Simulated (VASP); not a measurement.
The system is NbH.

```
Nb H
1.0
     2.94355    0.00000    0.00000
    -1.47177    2.54919    0.00000
     0.00000    0.00000    2.83937
Nb H
1 1
Direct
  0.66667 0.33333 0.50000
  0.33333 0.66667 0.00000
```

The cell was generated, and may not be a known phase.

* Program: VASP 6.6.1
* Task: relaxation of cell and atoms
* Functional: PBE
* Potentials or basis: VASP PAW PBE potentials, release 64 (Nb_sv, H)
* Cutoff: 600 eV
* k mesh: 6 × 6 × 6
* Occupations: gaussian, width 0.1 eV
* Spin: no spin polarisation

At the start: pressure -3.3 GPa; volume 10.65 Å³/atom.

Where does the relaxation end?

Over 5 steps the energy falls by 17.4 meV/atom and the volume is 10.47 Å³/atom (-1.8 %); space group P-6m2 (No. 187, to 0.1 Å) before and after.

Step by step:
```tsv
step	energy change (eV)	largest force (eV/Å)	pressure (GPa)	volume (Å³)
1	0.0000	0.0000	-3.28	21.31
2	-0.0332	0.0000	2.06	20.62
3	-0.0341	0.0000	1.20	20.72
4	-0.0341	0.0000	1.12	20.73
5	-0.0347	0.0000	-0.49	20.93
```

Final structure:
```cif
data_structure
_symmetry_space_group_name_H-M 'P 1'
_symmetry_Int_Tables_number 1
_cell_length_a 2.9713
_cell_length_b 2.9713
_cell_length_c 2.7377
_cell_angle_alpha 90.000
_cell_angle_beta 90.000
_cell_angle_gamma 120.000
_cell_volume 20.93
loop_
_atom_site_label
_atom_site_type_symbol
_atom_site_fract_x
_atom_site_fract_y
_atom_site_fract_z
_atom_site_occupancy
Nb1 Nb 0.66667 0.33333 0.50000 1
H1 H 0.33333 0.66667 0.00000 1
```

Caveat: the k points lie up to 0.41 Å⁻¹ apart in the final cell, too coarse for converged energies and pressures of a metal.

The PBE cell relaxation behind this (2 atoms in its input) took 10 s (wall time) on one MPI rank of Intel Xeon 6975P-C (Granite Rapids). Launch command: `mpirun -np 1 vasp_std > vasp.out`. The host was shared with other jobs, which can slow a run.
